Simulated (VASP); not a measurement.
Input of a VASP 6.6.1 run:

INCAR

```
ALGO     = Normal         # electronic algorithm
EDIFF    = 1E-6           # SCF threshold, eV
ENCUT    = 600            # plane-wave cutoff, eV
GGA      = PE             # functional
GGA_COMPAT= F            
ISIF     = 2              # what is computed and relaxed
ISMEAR   = 0              # smearing method
LASPH    = T              # aspherical terms in the spheres
LCHARG   = F              # write CHGCAR
LREAL    = F              # projectors in reciprocal space
LWAVE    = F              # write WAVECAR
NBANDS   = 30             # bands
NELM     = 120            # most SCF steps
PREC     = Accurate       # precision mode
SIGMA    = 0.2            # smearing width, eV
```

Contents of KPOINTS:

```
k-points
0
Gamma
  4 4 4
```

Contents of POSCAR:

```
GaOs4
1.0
   -2.4766626237      2.4766626237      4.1002167116
    2.4766626237     -2.4766626237      4.1002167116
    2.4766626237      2.4766626237     -4.1002167116
Ga Os
1 4
Direct
    0.0000000000      0.0000000000      0.0000000000
    0.5000000000      0.5000000000      0.5000000000
    0.0000000000      0.0000000000      0.5000000000
    0.5000000000      0.0000000000      0.0000000000
    0.0000000000      0.5000000000      0.0000000000
```

Potentials or basis: VASP PAW PBE potentials, release 64 (Ga_d, Os).

The run is started by

```sh
$ cat potpaw_PBE.64/Ga_d/POTCAR potpaw_PBE.64/Os/POTCAR > POTCAR
$ mpirun -np 1 vasp_std > vasp.out
```

Task: Predict the pressure.

Result: -0.1 GPa.

Task: What does it give for the band gap on the k mesh?

Result: Zero (an odd number of electrons rules out a gap without spin polarisation).

Stress tensor (GPa, compression positive):
```
 0.03  0.00  0.00
 0.00  0.03  0.00
 0.00  0.00 -0.27
```

Caveat: the k points lie up to 0.37 Å⁻¹ apart, too coarse for converged energies and pressures of a metal; spin-orbit coupling is left out, which moves the levels of the heavy elements.

The PBE single point behind this (5 atoms in its input) took 69 s of wall time on one MPI rank of Intel Xeon 8481C. The host was shared, so the time is rough.
